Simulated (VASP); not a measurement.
Wanted: the native input for a VASP 6.6.1 run.

| Quantity | Value |
| --- | --- |
| Task | single point |
| Functional | PBE |
| Potentials or basis | VASP PAW PBE potentials, release 64 (Si, Ru_pv) |
| Cutoff | 500 eV |
| k mesh | 5 × 5 × 3 |
| Occupations | gaussian, width 0.2 eV |
| Spin | no spin polarisation |
| Dipole correction | no |
| Further INCAR settings | ALGO = Normal; EDIFF = 1e-06; NBANDS = 23 |

The structure of Si4Ru lies in POSCAR:

```
Si4Ru
1.0
    3.5001349320     -2.3615788122      0.0767723290
    3.5001349320      2.3615788122      0.0767723290
   -0.2372229332      0.0000000000      4.9495780099
Si Ru
4 1
Direct
    0.3345674994      0.3345674994      0.4184351434
    0.6654325006      0.6654325006      0.5815648566
    0.5000000000      0.5000000000      0.0000000000
    0.0000000000      0.0000000000      0.0000000000
    0.0000000000      0.0000000000      0.5000000000
```

The cell was generated, and may not be a known phase.

These files were run (other wordings do the same):

INCAR

```
PREC = Accurate
ENCUT = 500
EDIFF = 1E-6
ISMEAR = 0
SIGMA = 0.2
LREAL = F
LASPH = T
NELM = 120
ALGO = Normal
ISIF = 2
LWAVE = F
LCHARG = F
GGA = PE
NBANDS = 23
GGA_COMPAT = F
```

KPOINTS

```
Automatic mesh
0
Gamma
  5 5 3
```

Potentials or basis: VASP PAW PBE potentials, release 64 (Si, Ru_pv).

Command:

```bash
$ cat potpaw_PBE.64/Si/POTCAR potpaw_PBE.64/Ru_pv/POTCAR > POTCAR
$ mpirun -np 1 vasp_std > vasp.out
```

Results of the run:

```json
{
  "Pressure": "-0.2 GPa",
  "Largest force": "0.046 eV/Å",
  "Band gap on the k mesh": "zero (bands 15 and 16 overlap by 0.66 eV)"
}
```

Caveat: the k points lie up to 0.42 Å⁻¹ apart, too coarse for converged energies and pressures of a metal.

It took 34 s on 1 thread of Intel Xeon 8481C (shared host), peak memory 0.19 GiB.
